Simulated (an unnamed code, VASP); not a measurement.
# Two plane-wave programs on VS2

INCAR

```
SYSTEM = VS2
PREC     = Accurate       ! precision mode
ENCUT    = 400            ! plane-wave cutoff, eV
EDIFF    = 1E-6           ! SCF threshold, eV
ISMEAR   = 0              ! smearing method
SIGMA    = 0.1            ! smearing width, eV
LREAL    = .FALSE.        ! projectors in reciprocal space
LASPH    = .TRUE.         ! aspherical terms in the spheres
NELM     = 200            ! most SCF steps
ALGO     = Normal         ! electronic algorithm
ISIF     = 2              ! what is computed and relaxed
LWAVE    = .FALSE.        ! write WAVECAR
LCHARG   = .FALSE.        ! write CHGCAR
ISPIN    = 2              ! spin polarisation
MAGMOM   = 0.43 0 0       ! initial moments
LORBIT   = 11             ! projections on sites
LMAXMIX  = 4              ! l up to which the mixer works
LDIPOL   = .TRUE.       
IDIPOL   = 3            
DIPOL    = 0.5 0.5 0.500
GGA      = PE             ! functional
IVDW     = 12             ! dispersion correction
NBANDS   = 24             ! bands
GGA_COMPAT= .FALSE.      
NELMDL   = -8
```

File KPOINTS:

```
Automatic mesh
0
G
  15 15 1
  0 0 0
```

The input POSCAR:

```
VS2
1.0
    3.3030000000      0.0000000000      0.0000000000
   -1.6515000000      2.8604819087      0.0000000000
    0.0000000000      0.0000000000     32.0000000000
V S
1 2
Direct
    0.0000000000      0.0000000000      0.5000000000
    0.3333333333      0.6666666667      0.5471250000
    0.6666666667      0.3333333333      0.4528750000
```

Input for the unnamed code:

```yaml
crystal:
  lattice:
    - [3.303, 0.0, 0.0]
    - [-1.6515, 2.8604819087, 0.0]
    - [0.0, 0.0, 32.0]
  atoms:
    - { symbol: V, position: [0.0, 0.0, 0.5], spin: 0.43 }
    - { symbol: S, position: [0.3333333333, 0.6666666667, 0.547125] }
    - { symbol: S, position: [0.6666666667, 0.3333333333, 0.452875] }
  periodic: [true, true, false]
basis:
  ecutwfc: 420
kpoints:
  mp_grid: { grid: [15, 15, 1] }
hamiltonian:
  xc: pbe
  dispersion: d3bj
scf:
  occupations: { method: gaussian, width: 0.1 }
output:
  forces: true
  stress: true
  eigenvalues: true
  populations: true
magnetization:
  spin_polarized: true
```

Alike in both runs: task single point; functional PBE; dispersion D3(BJ); k mesh 15 × 15 × 1; occupations gaussian, width 0.1 eV; collinear spin.

|  | VASP | unnamed code |
| --- | --- | --- |
| version | VASP 6.6.1 | unnamed code |
| potentials or method | VASP PAW PBE potentials, release 64 (V_sv, S), cutoff 400 eV | scalar-relativistic, plane waves, PAW |
| valence electrons in the cell | 25 | 25 |

The unnamed code gave:

- gap on the k mesh at the Fermi level (eV): none
- rms of the force components (eV/Å): 0.532
- net moment per atom (μB): 0.24
- size of the moment on the site where the two differ most (μB): 0.74

Problem. Which values does VASP return?

Solution. gap on the k mesh at the Fermi level (eV): none; rms of the force components (eV/Å): 0.528; net moment per atom (μB): 0.24; size of the moment on the site where the two differ most (μB): 0.81.

Site moments also hang on the region over which each program counts them. Atom by atom the forces differ by 0.004 eV/Å (rms over components). A gap of «none» marks a metal or a gap that the smearing closes. The unnamed code's warnings: stability check not made.

How long it took:

- unnamed code: 29 s of wall time on 1 thread of an Arm Neoverse V1, started by `dft run input.yaml --threads 1 --pin off --max-ram 3072MiB --backend cpu --events-out ev --progress --plain --runs-dir out`.

Each time is that of a single run on a host shared with other jobs, which can slow it. A run may also have computed things that aren't shown. The unnamed code was a development build.
